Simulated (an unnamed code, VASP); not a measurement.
# SrHgN: VASP beside the unnamed code

```xyz
3
Lattice="5.0507 0.0000 0.0000 0.0000 5.0705 0.0000 0.0000 0.0000 4.5088" Properties=species:S:1:pos:R:3 pbc="T T T"
Sr    2.5253    2.5352    0.0000
Hg    0.0000    0.0000    0.0000
N     2.5253    2.5352    2.2544
```

Change from the starting cell: species swapped into the TbCoC type (Pmmm, No. 47).

Alike in both runs: functional PBE; k mesh 4 × 4 × 4; occupations gaussian, width 0.1 eV; no spin polarisation.

The unnamed code relaxed the structure, and its values are those at the end. VASP's run is a single point on that final structure, the one shown.

```csv
,VASP,unnamed code
version,VASP 6.6.1,unnamed code
potentials or method,"VASP PAW PBE potentials, release 64 (Sr_sv, Hg, N)","scalar-relativistic, plane waves, PAW"
plane-wave cutoff (eV),520,420
valence electrons in the cell,27,35
```

```csv
,VASP,unnamed code,unnamed code less VASP
gap on the k mesh at the Fermi level (eV),none,none,-
pressure (GPa),0.4,0.2,-0.16
```

A gap of «none» marks a metal or a gap that the smearing closes. VASP's potentials hold 27 valence electrons a cell and the unnamed code's 35, so a difference there can come from the potentials and not from the codes.

Neither program's run includes spin-orbit coupling.

How long it took:

- unnamed code: 31 s of wall time on 1 thread of an Arm Neoverse V2, started by `dft run input.yaml --threads 1 --pin off --max-ram 2560MiB --backend cpu --events-out ev --progress --plain --runs-dir out`.

Each run was timed once on a shared host, so it is rough. The unnamed code's time covers its whole relaxation, of 11 steps. The unnamed code was a development build.
